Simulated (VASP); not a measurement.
A run of VASP 6.6.1 is set up as follows.

The input INCAR:

```
SYSTEM = Al4Co3Ni
ALGO     = Normal         ! electronic algorithm
EDIFF    = 1E-6           ! SCF threshold, eV
ENCUT    = 520            ! plane-wave cutoff, eV
GGA      = PE             ! functional
ISIF     = 2              ! what is computed and relaxed
ISMEAR   = 0              ! smearing method
ISPIN    = 2              ! spin polarisation
LASPH    = .TRUE.         ! aspherical terms in the spheres
LCHARG   = .FALSE.        ! write CHGCAR
LMAXMIX  = 4              ! l up to which the mixer works
LORBIT   = 11             ! projections on sites
LREAL    = .FALSE.        ! projectors in reciprocal space
LWAVE    = .FALSE.        ! write WAVECAR
MAGMOM   = 0 0 0 0 0.12 0.35 0.35 0.35 ! initial moments
NBANDS   = 38             ! bands
NELM     = 150            ! most SCF steps
PREC     = Accurate       ! precision mode
SIGMA    = 0.2            ! smearing width, eV
```

KPOINTS

```
k-points
0
G
  6 6 6
  0 0 0
```

File POSCAR:

```
Al4Co3Ni
1.0
   -2.8654417000      2.8654417000      2.8654417000
    2.8654417000     -2.8654417000      2.8654417000
    2.8654417000      2.8654417000     -2.8654417000
Al Ni Co
4 1 3
Direct
    1.0000000000      0.5000000000      0.0000000000
    0.5000000000      0.0000000000      0.0000000000
    0.5000000000      0.5000000000      0.5000000000
    1.0000000000      0.0000000000      0.5000000000
    0.0000000000      0.0000000000      0.0000000000
    0.5000000000      0.0000000000      0.5000000000
    1.0000000000      0.5000000000      0.5000000000
    0.5000000000      0.5000000000      0.0000000000
```

Potentials or basis: VASP PAW PBE potentials, release 64 (Al, Ni, Co).

Launch:

```bash
$ cat potpaw_PBE.64/Al/POTCAR potpaw_PBE.64/Ni/POTCAR potpaw_PBE.64/Co/POTCAR > POTCAR
$ mpirun -np 1 vasp_std > vasp.out
```

(1) Estimate the site moments.

(2) Estimate the net moment.

(3) Estimate the pressure.

Answers

(1) Al -0.00; Ni +0.07; Co +0.25 μB.

(2) 0.74 μB per cell.

(3) -0.1 GPa.

Time and hardware: the PBE single point behind this (8 atoms in its input) needed 8.3 min on one MPI rank of AMD EPYC 7571. The host was shared, so the time is rough.
